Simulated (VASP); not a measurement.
# BaTe (P4/mmm) in VASP: further runs

Runs on BaTe. Level: PBEsol. Tasks: single point.

Everything below comes from runs of VASP 6.6.1. Logs are shortened: lines on timing, memory, paths and dates and some standing lists are left out, and cuts for length are marked.

## (1) The cell of the first run

The structure is tetragonal, space group P4/mmm (No. 123). The conventional cell has a = 3.921 Å, b = 3.921 Å, c = 4.262 Å, α = 90.00°, β = 90.00°, γ = 90.00°. Within 4.6 Å of Ba (site symmetry 4/mmm) lie 8 Te at 3.50 Å and 6 Ba at 3.92 to 4.26 Å. Within 4.6 Å of Te (site symmetry 4/mmm) lie 8 Ba at 3.50 Å and 6 Te at 3.92 to 4.26 Å.

## (2) Single point, PBEsol (strain -0.080 along x and y, +0.000 along z)

INCAR reads:

```
SYSTEM = BaTe
PREC = Accurate ; ENCUT = 520
EDIFF = 1E-7 ; ISMEAR = 0
SIGMA = 0.05 ; LREAL = .False.
LASPH = .True. ; NELM = 100
ALGO = Normal ; ISIF = 2
LWAVE = .False. ; LCHARG = .False.
GGA = PS ; NBANDS = 15
```

KPOINTS reads:

```
regular mesh
0
Gamma
  6 6 6
  0 0 0
```

POSCAR reads:

```
BaTe
1.0
    3.9214687200      0.0000000000      0.0000000000
    0.0000000000      3.9214687200      0.0000000000
    0.0000000000      0.0000000000      4.2624660000
Ba Te
1 1
Direct
    0.0000000000      0.0000000000      0.0000000000
    0.5000000000      0.5000000000      0.5000000000
```

Potentials or basis: VASP PAW PBE potentials, release 64 (Ba_sv, Te).

On the command line:

```console
$ cat potpaw_PBE.64/Ba_sv/POTCAR potpaw_PBE.64/Te/POTCAR > POTCAR
$ mpirun -np 1 vasp_std > vasp.out
```

OUTCAR:

```text
SYSTEM = BaTe
   PREC = Accurate
   ENCUT = 520
   EDIFF = 1E-7
   ISMEAR = 0
   LREAL = .False.
   LASPH = .True.
   NELM = 100
   ISIF = 2
   GGA = PS

 ion  position               nearest neighbor table
   1  0.000  0.000  0.000-   2 3.50   2 3.50   2 3.50   2 3.50   2 3.50   2 3.50   2 3.50   2 3.50

   2  0.500  0.500  0.500-   1 3.50   1 3.50   1 3.50   1 3.50   1 3.50   1 3.50   1 3.50   1 3.50

  LATTYP: Found a simple tetragonal cell.
 ALAT       =     3.9214687200
 C/A-ratio  =     1.0869565217

  Lattice vectors:

 A1 = (   3.9214687200,   0.0000000000,   0.0000000000)
 A2 = (   0.0000000000,   3.9214687200,   0.0000000000)
 A3 = (   0.0000000000,   0.0000000000,   4.2624660000)

Analysis of symmetry for initial positions (statically):
=====================================================================
 Subroutine PRICEL returns:
 Original cell was already a primitive cell.

 Routine SETGRP: Setting up the symmetry group for a
 simple tetragonal supercell.

 Subroutine GETGRP returns: Found 16 space group operations
 (whereof 16 operations were pure point group operations)
 out of a pool of 16 trial point group operations.

The static configuration has the point symmetry D_4h.

Analysis of symmetry for dynamics (positions and initial velocities):
=====================================================================
 Subroutine PRICEL returns:
 Original cell was already a primitive cell.

 Routine SETGRP: Setting up the symmetry group for a
 simple tetragonal supercell.

 Subroutine GETGRP returns: Found 16 space group operations
 (whereof 16 operations were pure point group operations)
 out of a pool of 16 trial point group operations.

The dynamic configuration has the point symmetry D_4h.

 Subroutine INISYM returns: Found 16 space group operations
 (whereof 16 operations are pure point group operations),
 and found     1 'primitive' translations

----------------------------------------------------------------------------------------

                                     Primitive cell

  volume of cell :      65.5478

  direct lattice vectors                    reciprocal lattice vectors
     3.921468720  0.000000000  0.000000000     0.255006497  0.000000000  0.000000000
     0.000000000  3.921468720  0.000000000     0.000000000  0.255006497  0.000000000
     0.000000000  0.000000000  4.262466000     0.000000000  0.000000000  0.234605977

  length of vectors
     3.921468720  3.921468720  4.262466000     0.255006497  0.255006497  0.234605977

  position of ions in fractional coordinates (direct lattice)
     0.000000000  0.000000000  0.000000000
     0.500000000  0.500000000  0.500000000

  ion indices of the primitive-cell ions
   primitive index   ion index
                 1           1
                 2           2

----------------------------------------------------------------------------------------

 KPOINTS: regular mesh

Automatic generation of k-mesh.
 Grid dimensions read from file:
 generate k-points for:    6    6    6

 Generating k-lattice:

  Cartesian coordinates                     Fractional coordinates (reciprocal lattice)
     0.042501083  0.000000000  0.000000000     0.166666667  0.000000000  0.000000000
     0.000000000  0.042501083  0.000000000     0.000000000  0.166666667  0.000000000
     0.000000000  0.000000000  0.039100996     0.000000000  0.000000000  0.166666667

  Length of vectors
     0.042501083  0.042501083  0.039100996

  Shift w.r.t. Gamma in fractional coordinates (k-lattice)
     0.000000000  0.000000000  0.000000000

 Subroutine IBZKPT returns following result:
 ===========================================

 Found     40 irreducible k-points:

 Following reciprocal coordinates:
            Coordinates               Weight
  0.000000  0.000000  0.000000      1.000000
  0.166667  0.000000  0.000000      4.000000
  0.333333  0.000000  0.000000      4.000000
  0.500000  0.000000  0.000000      2.000000
  0.166667  0.166667  0.000000      4.000000
  0.333333  0.166667  0.000000      8.000000
[... 16 lines left out ...]
  0.333333  0.000000  0.333333      8.000000
  0.500000  0.000000  0.333333      4.000000
 [... further k-points ...]
   k-points           NKPTS =     40   k-points in BZ     NKDIM =     40   number of bands    NBANDS=     15
   number of dos      NEDOS =    301   number of ions     NIONS =      2
   total plane-waves  NPLWV =  28800
   dimension x,y,z NGX =    30 NGY =   30 NGZ =   32
   dimension x,y,z NGXF=    60 NGYF=   60 NGZF=   64
   ions per type =               1   1
   NGX,Y,Z   is equivalent  to a cutoff of  12.72, 12.72, 12.48 a.u.
   NGXF,Y,Z  is equivalent  to a cutoff of  25.44, 25.44, 24.96 a.u.
 SYSTEM =  BaTe
   PREC   = accura    normal or accurate (medium, high low for compatibility)
   ISTART =      0    job   : 0-new  1-cont  2-samecut
   ICHARG =      2    charge: 1-file 2-atom 10-const
   ISPIN  =      1    spin polarized calculation?
   LNONCOLLINEAR =      F non collinear calculations
   LSORBIT =      F    spin-orbit coupling
   LASPH  =      T    aspherical Exc in radial PAW
   ENCUT  =  520.0 eV  38.22 Ry    6.18 a.u.   7.29  7.29  7.93*2*pi/ulx,y,z
   NELM   =    100;   NELMIN=  2; NELMDL= -5     # of ELM steps
   EDIFF  = 0.1E-06   stopping-criterion for ELM
   LREAL  =      F    real-space projection
   EDIFFG = 0.1E-05   stopping-criterion for IOM
   NSW    =      0    number of steps for IOM
   IBRION =     -1    ionic relax: 0-MD 1-quasi-New 2-CG
   NFREE  =      0    steps in history (QN), initial steepest desc. (CG)
   ISIF   =      2    stress and relaxation
   ISYM   =      2    0-nonsym 1-usesym 2-fastsym
   POTIM  = 0.5000    time-step for ionic-motion
   TEBEG  =    0.0;   TEEND  =   0.0 temperature during run
   PSTRESS=    0.0 pullay stress
   NELECT =      16.0000    total number of electrons
   NUPDOWN=      -1.0000    fix difference up-down
   EMIN   =  10.00;   EMAX   =-10.00  energy-range for DOS
   EFERMI =   0.00;   METHOD = LEGACY
   ISMEAR =     0;   SIGMA  =   0.05  broadening in eV -4-tet -1-fermi 0-gaus
   EFERMI_NEDOS =   21; number of points for ismear=-14 and -15
   IALGO  =     38    algorithm
   IMIX   =      4    mixing-type and parameters
     AMIX     =   0.40;   BMIX     =  1.00
     AMIX_MAG =   1.60;   BMIX_MAG =  1.00
  volume/ion in A,a.u.               =      32.77       221.17
  Fermi-wavevector in a.u.,A,eV,Ry     =   1.023125  1.933426 14.242370  1.046785
  Thomas-Fermi vector in A             =   2.156842
   LORBIT       =      0    0 simple, 1 ext, 2 COOP (PROOUT), +10 PAW based schemes
   GGA     = PS    functional components
   LHFCALC =     F    Hartree Fock is set to
   AEXX    =    0.0000 exact exchange contribution
   IVDW    =     0    specifies the selected vdW correction
   LEPSILON=     F    determine dielectric tensor
   LRPA    =     F    only Hartree local field effects (RPA)
 non-spin polarized calculation
 Gauss-broadening in eV      SIGMA  =   0.05
  energy-cutoff  :      520.00
  volume of cell :       65.55
 maximum number of plane-waves:      1786
 NGX is ok and might be reduce to    30

 number of electron      15.9999999 magnetization

 Free energy of the ion-electron system (eV)
  ---------------------------------------------------
  ext. energy  EPLUGINS =         0.00000000
  ---------------------------------------------------
  free energy    TOTEN  =        -8.74346004 eV

  energy without entropy =       -8.74307734  energy(sigma->0) =       -8.74326869

 E-fermi :   5.3366     XC(G=0):  -9.6472

 val. band max:        5.1708008977   @ k =   0.0000   0.0000   0.0000
 cond. band min:       5.3468431900   @ k =   0.0000   0.0000   0.0000
 fundamental gap:      0.1760422923
 Fermi energy:         5.3366284881

 k-point     1 :       0.0000    0.0000    0.0000
  band No.  band energies     occupation
      1     -22.8523      2.00000
      2      -7.9279      2.00000
      3      -7.7780      2.00000
      4      -7.7780      2.00000
      5      -5.9470      2.00000
      6       4.2183      2.00000
      7       4.9837      2.00000
      8       4.9837      2.00000
      9       5.1708      2.00000
     10       5.3468      0.77265
     11       8.3592      0.00000
     12       9.7521      0.00000
     13       9.7521      0.00000
     14      10.4242      0.00000
     15      13.4508      0.00000

 k-point     2 :       0.1667    0.0000    0.0000
  band No.  band energies     occupation
      1     -22.8337      2.00000
      2      -8.1586      2.00000
      3      -7.8941      2.00000
      4      -7.7508      2.00000
      5      -5.5705      2.00000
      6       3.3931      2.00000
      7       3.9789      2.00000
      8       4.8318      2.00000
      9       5.4191      0.01961
     10       6.4997      0.00000
     11       9.5145      0.00000
     12       9.8491      0.00000
     13       9.8806      0.00000
     14      10.3446      0.00000
     15      12.3725      0.00000

 k-point     3 :       0.3333    0.0000    0.0000
  band No.  band energies     occupation
      1     -22.7960      2.00000
      2      -8.7234      2.00000
      3      -7.8248      2.00000
      4      -7.6953      2.00000
      5      -4.9341      2.00000
      6       1.6910      2.00000
      7       3.5207      2.00000
      8       4.5115      2.00000
      9       5.9479      0.00000
     10       8.6207      0.00000
     11      10.1776      0.00000
     12      10.4082      0.00000
     13      10.5203      0.00000
     14      10.5665      0.00000
     15      10.8929      0.00000

 k-point     4 :       0.5000    0.0000    0.0000
  band No.  band energies     occupation
      1     -22.7769      2.00000
      2      -8.9581      2.00000
      3      -7.7893      2.00000
      4      -7.6670      2.00000
      5      -4.6088      2.00000
      6       0.9749      2.00000
      7       3.3021      2.00000
      8       4.3472      2.00000
      9       6.3246      0.00000
     10       9.4927      0.00000
     11      10.3541      0.00000
     12      10.9599      0.00000
     13      10.9864      0.00000
     14      11.0209      0.00000
     15      11.2410      0.00000
[... 307 lines left out ...]
 k-point    22 :       0.1667    0.0000    0.3333
  band No.  band energies     occupation
      1     -22.8105      2.00000
      2      -8.5504      2.00000
      3      -7.9871      2.00000
      4      -7.7082      2.00000
      5      -4.9605      2.00000
      6       1.8402      2.00000
      7       3.6360      2.00000
      8       4.4956      2.00000
      9       6.2956      0.00000
     10       8.4249      0.00000
     11       9.1396      0.00000
     12       9.3838      0.00000
     13      11.1194      0.00000
     14      11.5613      0.00000
     15      12.3159      0.00000

 k-point    23 :       0.3333    0.0000    0.3333
  band No.  band energies     occupation
      1     -22.7743      2.00000
      2      -8.5177      2.00000
      3      -8.2604      2.00000
      4      -7.6628      2.00000
      5      -5.0282      2.00000
      6       2.1613      2.00000
      7       2.9767      2.00000
      8       4.8274      2.00000
      9       6.3915      0.00000
     10       8.5065      0.00000
     11       8.5283      0.00000
     12       9.6846      0.00000
     13       9.8243      0.00000
     14      11.2623      0.00000
     15      13.0934      0.00000

 k-point    24 :       0.5000    0.0000    0.3333
  band No.  band energies     occupation
      1     -22.7559      2.00000
      2      -8.6977      2.00000
      3      -8.1627      2.00000
      4      -7.6397      2.00000
      5      -5.0962      2.00000
      6       2.0939      2.00000
      7       3.0079      2.00000
      8       5.0054      2.00000
      9       6.1281      0.00000
     10       8.4684      0.00000
     11       8.6875      0.00000
     12       8.7050      0.00000
     13      10.2410      0.00000
     14      12.3941      0.00000
     15      12.8040      0.00000

 [... further k-points ...]

------------------------ aborting loop because EDIFF is reached ----------------------------------------

  FORCE on cell =-STRESS in cart. coord.  units (eV):
  Direction    XX          YY          ZZ          XY          YZ          ZX
  --------------------------------------------------------------------------------------
  -------------------------------------------------------------------------------------
  Total        2.9290576      2.9290576      0.2840847      0.0000000      0.0000000      0.0000000
  in kB       71.5945652     71.5945652      6.9438457      0.0000000      0.0000000      0.0000000
  external PRESSURE =      50.0443253 kB  Pullay stress =       0.0000000 kB

 VOLUME and BASIS-vectors are now :
 -----------------------------------------------------------------------------
  energy-cutoff  :      520.00
  volume of cell :       65.55
      direct lattice vectors                 reciprocal lattice vectors
     3.921468720  0.000000000  0.000000000     0.255006497  0.000000000  0.000000000
     0.000000000  3.921468720  0.000000000     0.000000000  0.255006497  0.000000000
     0.000000000  0.000000000  4.262466000     0.000000000  0.000000000  0.234605977

 POSITION                                       TOTAL-FORCE (eV/Angst)
 -----------------------------------------------------------------------------------
      0.00000      0.00000      0.00000         0.000000      0.000000      0.000000
      1.96073      1.96073      2.13123         0.000000      0.000000      0.000000
 -----------------------------------------------------------------------------------
    total drift:                                0.000000     -0.000000     -0.000000

  FREE ENERGIE OF THE ION-ELECTRON SYSTEM (eV)
  ---------------------------------------------------
  free  energy   TOTEN  =        -8.7434600379 eV

  energy  without entropy=       -8.7430773375  energy(sigma->0) =       -8.74326869
```

Run time: 24 s. Hardware: 1 thread of Intel Xeon Platinum 8488C (Sapphire Rapids), shared host; peak memory 0.2 GiB.

Results:

- Free energy: -8.7435 eV
- Pressure: 5.0 GPa
- Band gap on the k mesh: zero (bands 8 and 9 overlap by 0.19 eV)

Caveat: the cell differs from its parent crystal (strain -0.080 along x and y, +0.000 along z); the stress differs along the axes, from 1 to 7 GPa; semilocal functionals underestimate gaps, and a narrow one can read as zero; the PAW data sets were made with another functional, which shifts forces and pressure a little; spin-orbit coupling is left out, which moves the levels of the heavy elements.

## (3) Single point, PBEsol (strain -0.080 along x and y, +0.040 along z)

INCAR reads:

```
SYSTEM = BaTe
PREC     = Accurate       ! precision mode
ENCUT    = 520            ! plane-wave cutoff, eV
EDIFF    = 1E-7           ! SCF threshold, eV
ISMEAR   = 0              ! smearing method
SIGMA    = 0.05           ! smearing width, eV
LREAL    = .FALSE.        ! projectors in reciprocal space
LASPH    = .TRUE.         ! aspherical terms in the spheres
NELM     = 80             ! most SCF steps
ALGO     = Normal         ! electronic algorithm
ISIF     = 2              ! what is computed and relaxed
LWAVE    = .FALSE.        ! write WAVECAR
LCHARG   = .TRUE.         ! write CHGCAR
GGA      = PS             ! functional
LELF     = .TRUE.         ! ELF
LVHAR    = .TRUE.       
NBANDS   = 15             ! bands
```

KPOINTS reads:

```
regular mesh
0
G
  6 6 6
  0 0 0
```

Edit POSCAR of step 2 so:

```diff
@@ -4,3 +4,3 @@
     0.0000000000      3.9214687200      0.0000000000
-    0.0000000000      0.0000000000      4.2624660000
+    0.0000000000      0.0000000000      4.4329646400
 Ba Te
```

Potentials or basis: VASP PAW PBE potentials, release 64 (Ba_sv, Te).

On the command line:

```console
$ cat potpaw_PBE.64/Ba_sv/POTCAR potpaw_PBE.64/Te/POTCAR > POTCAR
$ mpirun -np 1 vasp_std > vasp.out
```

Wall time 30 s (1 thread of Intel Xeon Platinum 8488C (Sapphire Rapids), shared host); peak memory 0.2 GiB.

The run converged. Its results:

```yaml
Free_energy: -8.7215 eV
Pressure: 2.9 GPa
Band_gap_on_the_k_mesh: zero (bands 8 and 9 overlap by 0.31 eV)
```

Stress tensor (GPa, compression positive):
```
 5.93  0.00  0.00
 0.00  5.93  0.00
 0.00  0.00 -3.27
```

Levels at points of the mesh, in eV from the Fermi level:
| k point | band 5 | band 6 | band 7 | band 8 | band 9 | band 10 | band 11 | band 12 |
| --- | --- | --- | --- | --- | --- | --- | --- | --- |
| (0.00, 0.00, 0.00) | -11.24 | -1.40 | -0.33 | -0.33 | -0.25 | 0.03 | 2.73 | 4.18 |
| (0.50, 0.00, 0.00) | -10.05 | -4.30 | -2.26 | -0.82 | 0.95 | 4.00 | 4.80 | 5.18 |
| (0.50, 0.50, 0.00) | -10.28 | -2.67 | -2.67 | -0.94 | 0.66 | 1.23 | 1.73 | 1.73 |
| (0.00, 0.00, 0.50) | -10.14 | -4.28 | -1.07 | -1.07 | 0.59 | 3.73 | 4.48 | 5.06 |
| (0.50, 0.00, 0.50) | -10.60 | -2.87 | -2.38 | 0.07 | 0.23 | 2.60 | 2.63 | 3.17 |
| (0.50, 0.50, 0.50) | -9.94 | -3.86 | -3.86 | -3.79 | 4.26 | 5.00 | 5.00 | 5.90 |

Caveat: the cell differs from its parent crystal (strain -0.080 along x and y, +0.040 along z); the stress differs along the axes, from -3 to 6 GPa; semilocal functionals underestimate gaps, and a narrow one can read as zero; the PAW data sets were made with another functional, which shifts forces and pressure a little; spin-orbit coupling is left out, which moves the levels of the heavy elements.

(Part 1 of 2 ends here.)

The gap in the log of VASP goes by the Fermi energy; the results here count the filled bands.